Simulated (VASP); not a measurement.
# KBr (P6_3/mmc) in VASP: single point with HSE06

Aim: the single point of KBr with HSE06.

Everything below comes from runs of VASP 6.6.1. Logs are shortened: lines on timing, memory, paths and dates and some standing lists are left out, and cuts for length are marked.

## 1. The cell of the first run

Symmetry: P6_3/mmc, No. 194, hexagonal system. Conventional cell: a = 4.559 Å, b = 4.559 Å, c = 8.020 Å, α = 90.00°, β = 90.00°, γ = 120.00°. Within 4.6 Å of K (site symmetry -3m) lie 6 Br at 3.31 Å and 8 K at 4.01 to 4.56 Å. Br (site symmetry -6m2) has 6 K at 3.31 Å and 6 Br at 4.56 Å within 4.6 Å.

## 2. Single point, HSE06

The input, POSCAR:

```
KBr
1.0
    4.5592982261      0.0000000000      0.0000000000
   -2.2796491130      3.9484680873      0.0000000000
    0.0000000000      0.0000000000      8.0200646050
K Br
2 2
Direct
    0.0000000000      0.0000000000      0.0000000000
    0.0000000000      0.0000000000      0.5000000000
    0.3333333333      0.6666666667      0.2500000000
    0.6666666667      0.3333333333      0.7500000000
```

The input, INCAR.step1:

```
SYSTEM = KBr
PREC     = Accurate       ! precision mode
ENCUT    = 520            ! plane-wave cutoff, eV
EDIFF    = 1E-5           ! SCF threshold, eV
ISMEAR   = 0              ! smearing method
SIGMA    = 0.01           ! smearing width, eV
LREAL    = .False.        ! projectors in reciprocal space
LASPH    = .True.         ! aspherical terms in the spheres
NELM     = 60             ! most SCF steps
ALGO     = Normal         ! electronic algorithm
ISIF     = 2              ! what is computed and relaxed
LWAVE    = .True.         ! write WAVECAR
LCHARG   = .False.        ! write CHGCAR
GGA      = PE             ! functional
NBANDS   = 24             ! bands
KPAR     = 2
```

The input, INCAR.step2:

```
SYSTEM = KBr
PREC     = Accurate       ! precision mode
ENCUT    = 520            ! plane-wave cutoff, eV
EDIFF    = 1E-7           ! SCF threshold, eV
ISMEAR   = 0              ! smearing method
SIGMA    = 0.01           ! smearing width, eV
LREAL    = .False.        ! projectors in reciprocal space
LASPH    = .True.         ! aspherical terms in the spheres
NELM     = 60             ! most SCF steps
ALGO     = Normal         ! electronic algorithm
ISIF     = 2              ! what is computed and relaxed
LWAVE    = .False.        ! write WAVECAR
LCHARG   = .False.        ! write CHGCAR
GGA      = PE             ! functional
LHFCALC  = .True.         ! exact exchange
HFSCREEN = 0.2079         ! screening, 1/A
PRECFOCK = Normal       
ISTART   = 1            
NBANDS   = 24             ! bands
KPAR     = 2
```

The input, KPOINTS:

```
Automatic mesh
0
Gamma
  6 6 2
  0 0 0
```

Potentials or basis: VASP PAW PBE potentials, release 64 (K_sv, Br).

Run with:

```bash
> cat potpaw_PBE.64/K_sv/POTCAR potpaw_PBE.64/Br/POTCAR > POTCAR
> cp INCAR.step1 INCAR
> mpirun -np 2 vasp_std > vasp.out
> cp INCAR.step2 INCAR
> mpirun -np 2 vasp_std > vasp.out
```

OUTCAR:

```text
SYSTEM = KBr
   PREC = Accurate
   ENCUT = 520
   EDIFF = 1E-7
   ISMEAR = 0
   LREAL = .False.
   LASPH = .True.
   NELM = 60
   ISIF = 2
   GGA = PE
   LHFCALC = .True.
   HFSCREEN = 0.2079
   PRECFOCK = Normal
   ISTART = 1

 ion  position               nearest neighbor table
   1  0.000  0.000  0.000-
   2  0.000  0.000  0.500-
   3  0.333  0.667  0.250-
   4  0.667  0.333  0.750-

  LATTYP: Found a hexagonal cell.
 ALAT       =     4.5592982261
 C/A-ratio  =     1.7590568125

  Lattice vectors:

 A1 = (   4.5592982261,   0.0000000000,   0.0000000000)
 A2 = (  -2.2796491130,   3.9484680873,   0.0000000000)
 A3 = (   0.0000000000,   0.0000000000,   8.0200646050)

Analysis of symmetry for initial positions (statically):
=====================================================================
 Subroutine PRICEL returns:
 Original cell was already a primitive cell.

 Routine SETGRP: Setting up the symmetry group for a
 hexagonal supercell.

 Subroutine GETGRP returns: Found 24 space group operations
 (whereof 12 operations were pure point group operations)
 out of a pool of 24 trial point group operations.

The static configuration has the point symmetry D_3d.
 The point group associated with its full space group is D_6h.

Analysis of symmetry for dynamics (positions and initial velocities):
=====================================================================
 Subroutine PRICEL returns:
 Original cell was already a primitive cell.

 Routine SETGRP: Setting up the symmetry group for a
 hexagonal supercell.

 Subroutine GETGRP returns: Found 24 space group operations
 (whereof 12 operations were pure point group operations)
 out of a pool of 24 trial point group operations.

The dynamic configuration has the point symmetry D_3d.
 The point group associated with its full space group is D_6h.

 Subroutine INISYM returns: Found 24 space group operations
 (whereof 12 operations are pure point group operations),
 and found     1 'primitive' translations

----------------------------------------------------------------------------------------

                                     Primitive cell

  volume of cell :     144.3792

  direct lattice vectors                    reciprocal lattice vectors
     4.559298226  0.000000000  0.000000000     0.219332000  0.126631389  0.000000000
    -2.279649113  3.948468087  0.000000000     0.000000000  0.253262779  0.000000000
     0.000000000  0.000000000  8.020064605     0.000000000  0.000000000  0.124687275

  length of vectors
     4.559298226  4.559298226  8.020064605     0.253262779  0.253262779  0.124687275

  position of ions in fractional coordinates (direct lattice)
     0.000000000  0.000000000  0.000000000
     0.000000000  0.000000000  0.500000000
     0.333333333  0.666666667  0.250000000
     0.666666667  0.333333333  0.750000000

  ion indices of the primitive-cell ions
   primitive index   ion index
                 1           1
                 2           2
                 3           3
                 4           4

----------------------------------------------------------------------------------------

 KPOINTS: Automatic mesh

Automatic generation of k-mesh.
 Grid dimensions read from file:
 generate k-points for:    6    6    2

 Generating k-lattice:

  Cartesian coordinates                     Fractional coordinates (reciprocal lattice)
     0.036555333  0.021105232  0.000000000     0.166666667  0.000000000  0.000000000
     0.000000000  0.042210463  0.000000000     0.000000000  0.166666667  0.000000000
     0.000000000  0.000000000  0.062343637     0.000000000  0.000000000  0.500000000

  Length of vectors
     0.042210463  0.042210463  0.062343637

  Shift w.r.t. Gamma in fractional coordinates (k-lattice)
     0.000000000  0.000000000  0.000000000

 Subroutine IBZKPT returns following result:
 ===========================================

 Found     14 irreducible k-points:

 Following reciprocal coordinates:
            Coordinates               Weight
  0.000000  0.000000  0.000000      1.000000
  0.166667  0.000000  0.000000      6.000000
  0.333333  0.000000  0.000000      6.000000
  0.500000  0.000000  0.000000      3.000000
  0.166667  0.166667  0.000000      6.000000
  0.333333  0.166667  0.000000     12.000000
  0.333333  0.333333  0.000000      2.000000
  0.000000  0.000000  0.500000      1.000000
  0.166667  0.000000  0.500000      6.000000
  0.333333  0.000000  0.500000      6.000000
  0.500000  0.000000  0.500000      3.000000
  0.166667  0.166667  0.500000      6.000000
  0.333333  0.166667  0.500000     12.000000
  0.333333  0.333333  0.500000      2.000000
   k-points           NKPTS =     14   k-points in BZ     NKDIM =     72   number of bands    NBANDS=     24
   number of dos      NEDOS =    301   number of ions     NIONS =      4
   total plane-waves  NPLWV =  77760
   dimension x,y,z NGX =    36 NGY =   36 NGZ =   60
   dimension x,y,z NGXF=    72 NGYF=   72 NGZF=  120
   ions per type =               2   2
   NGX,Y,Z   is equivalent  to a cutoff of  13.13, 13.13, 12.44 a.u.
   NGXF,Y,Z  is equivalent  to a cutoff of  26.25, 26.25, 24.87 a.u.
 SYSTEM =  KBr
   PREC   = accura    normal or accurate (medium, high low for compatibility)
   ISTART =      1    job   : 0-new  1-cont  2-samecut
   ICHARG =      0    charge: 1-file 2-atom 10-const
   ISPIN  =      1    spin polarized calculation?
   LNONCOLLINEAR =      F non collinear calculations
   LSORBIT =      F    spin-orbit coupling
   LASPH  =      T    aspherical Exc in radial PAW
   ENCUT  =  520.0 eV  38.22 Ry    6.18 a.u.   8.48  8.48 14.91*2*pi/ulx,y,z
   NELM   =     60;   NELMIN=  2; NELMDL=  0     # of ELM steps
   EDIFF  = 0.1E-06   stopping-criterion for ELM
   LREAL  =      F    real-space projection
   EDIFFG = 0.1E-05   stopping-criterion for IOM
   NSW    =      0    number of steps for IOM
   IBRION =     -1    ionic relax: 0-MD 1-quasi-New 2-CG
   NFREE  =      0    steps in history (QN), initial steepest desc. (CG)
   ISIF   =      2    stress and relaxation
   ISYM   =      3    0-nonsym 1-usesym 2-fastsym
   POTIM  = 0.5000    time-step for ionic-motion
   TEBEG  =    0.0;   TEEND  =   0.0 temperature during run
   PSTRESS=    0.0 pullay stress
   NELECT =      32.0000    total number of electrons
   NUPDOWN=      -1.0000    fix difference up-down
   EMIN   =  10.00;   EMAX   =-10.00  energy-range for DOS
   EFERMI =   0.00;   METHOD = LEGACY
   ISMEAR =     0;   SIGMA  =   0.01  broadening in eV -4-tet -1-fermi 0-gaus
   EFERMI_NEDOS =   21; number of points for ismear=-14 and -15
   IALGO  =     38    algorithm
   IMIX   =      1    mixing-type and parameters
     AMIX     =   0.40;   BMIX     =  1.00
     AMIX_MAG =   1.60;   BMIX_MAG =  1.00
  volume/ion in A,a.u.               =      36.09       243.58
  Fermi-wavevector in a.u.,A,eV,Ry     =   0.990733  1.872214 13.354826  0.981552
  Thomas-Fermi vector in A             =   2.122424
   LORBIT       =      0    0 simple, 1 ext, 2 COOP (PROOUT), +10 PAW based schemes
   GGA     = PE    functional components
   LHFCALC =     T    Hartree Fock is set to
   PRECFOCK=normal    Normal, Fast or Accurate (Low or Medium for compatibility)
   ENCUT4O =  -1.0   cutoff for four orbital integrals eV
   NKREDX  =     1    reduce k-point grid by
   NKREDY  =     1    reduce k-point grid by
   NKREDZ  =     1    reduce k-point grid by
   AEXX    =    0.2500 exact exchange contribution
   HFSCREEN=    0.2079 screening length (either q_TF or 0.3 A-1)
   HFSCREENC=   0.2079 screening length for correlation (either q_TF or 0.3 A-1)
   ENCUTFOCK=  -1.0 apply spherical cutoff to Coloumb kernel
   IVDW    =     0    specifies the selected vdW correction
   LEPSILON=     F    determine dielectric tensor
   LRPA    =     F    only Hartree local field effects (RPA)
 non-spin polarized calculation
 Gauss-broadening in eV      SIGMA  =   0.01
  energy-cutoff  :      520.00
  volume of cell :      144.38
 maximum number of plane-waves:      3930
 NGX is ok and might be reduce to    36

 number of electron      32.0000000 magnetization

 Free energy of the ion-electron system (eV)
  ---------------------------------------------------
  ext. energy  EPLUGINS =         0.00000000
  ---------------------------------------------------
  free energy    TOTEN  =       -14.23815620 eV

  energy without entropy =      -14.23815620  energy(sigma->0) =      -14.23815620

 E-fermi :  -2.4716     XC(G=0):  -6.1659

 val. band max:       -2.5494451782   @ k =   0.0000   0.0000   0.0000
 cond. band min:       2.9645839869   @ k =   0.0000   0.0000   0.0000
 fundamental gap:      5.5140291651
 Fermi energy:        -2.4715643909

 k-point     1 :       0.0000    0.0000    0.0000
  band No.  band energies     occupation
      1     -32.6898      2.00000
      2     -32.6777      2.00000
      3     -16.1677      2.00000
      4     -15.9338      2.00000
      5     -14.8132      2.00000
      6     -14.8132      2.00000
[... 16 lines left out ...]
     23       6.9127      0.00000
     24       6.9695      0.00000

 k-point     2 :       0.1667    0.0000    0.0000
  band No.  band energies     occupation
      1     -32.6885      2.00000
      2     -32.6766      2.00000
      3     -16.1054      2.00000
      4     -15.9722      2.00000
      5     -14.8194      2.00000
      6     -14.8111      2.00000
[... 16 lines left out ...]
     23       7.1150      0.00000
     24       7.1807      0.00000

 k-point     3 :       0.3333    0.0000    0.0000
  band No.  band energies     occupation
      1     -32.6859      2.00000
      2     -32.6743      2.00000
      3     -16.0727      2.00000
      4     -15.9187      2.00000
      5     -14.8561      2.00000
      6     -14.8325      2.00000
[... 16 lines left out ...]
     23       7.9162      0.00000
     24       8.1760      0.00000
[... 244 lines left out ...]
 k-point    13 :       0.3333    0.1667    0.5000
  band No.  band energies     occupation
      1     -32.6789      2.00000
      2     -32.6789      2.00000
      3     -15.9753      2.00000
      4     -15.9753      2.00000
      5     -14.8571      2.00000
      6     -14.8571      2.00000
[... 16 lines left out ...]
     23       8.2758      0.00000
     24       8.2758      0.00000

 k-point    14 :       0.3333    0.3333    0.5000
  band No.  band energies     occupation
      1     -32.6783      2.00000
      2     -32.6783      2.00000
      3     -15.9630      2.00000
      4     -15.9630      2.00000
      5     -14.8686      2.00000
      6     -14.8686      2.00000
[... 16 lines left out ...]
     23       7.8297      0.00000
     24       7.8361      0.00000

------------------------ aborting loop because EDIFF is reached ----------------------------------------

  FORCE on cell =-STRESS in cart. coord.  units (eV):
  Direction    XX          YY          ZZ          XY          YZ          ZX
  --------------------------------------------------------------------------------------
  -------------------------------------------------------------------------------------
  Total        0.3978668      0.3978668      0.3914477      0.0000000      0.0000000      0.0000000
  in kB        4.4151332      4.4151332      4.3439002      0.0000000      0.0000000      0.0000000
  external PRESSURE =       4.3913888 kB  Pullay stress =       0.0000000 kB

 VOLUME and BASIS-vectors are now :
 -----------------------------------------------------------------------------
  energy-cutoff  :      520.00
  volume of cell :      144.38
      direct lattice vectors                 reciprocal lattice vectors
     4.559298226  0.000000000  0.000000000     0.219332000  0.126631389  0.000000000
    -2.279649113  3.948468087  0.000000000     0.000000000  0.253262779  0.000000000
     0.000000000  0.000000000  8.020064605     0.000000000  0.000000000  0.124687275

 POSITION                                       TOTAL-FORCE (eV/Angst)
 -----------------------------------------------------------------------------------
      0.00000      0.00000      0.00000         0.000000      0.000000      0.000000
      0.00000      0.00000      4.01003        -0.000000      0.000000      0.000000
     -0.00000      2.63231      2.00502         0.000000     -0.000000     -0.000000
      2.27965      1.31616      6.01505        -0.000000      0.000000     -0.000000
 -----------------------------------------------------------------------------------
    total drift:                                0.000000      0.000000      0.000000

  FREE ENERGIE OF THE ION-ELECTRON SYSTEM (eV)
  ---------------------------------------------------
  free  energy   TOTEN  =       -14.2381561954 eV

  energy  without entropy=      -14.2381561954  energy(sigma->0) =      -14.23815620
```

Run time: 55 min. Hardware: 2 MPI ranks of Intel Xeon Platinum 8259CL at 2.50GHz (Skylake/Cascade Lake), shared host; peak memory 0.43 GiB.

Results:

- Free energy: -14.2382 eV
- Pressure: 0.4 GPa
- Band gap on the k mesh: 5.51 eV

Caveat: the PAW data sets were made with another functional, which shifts forces and pressure a little.
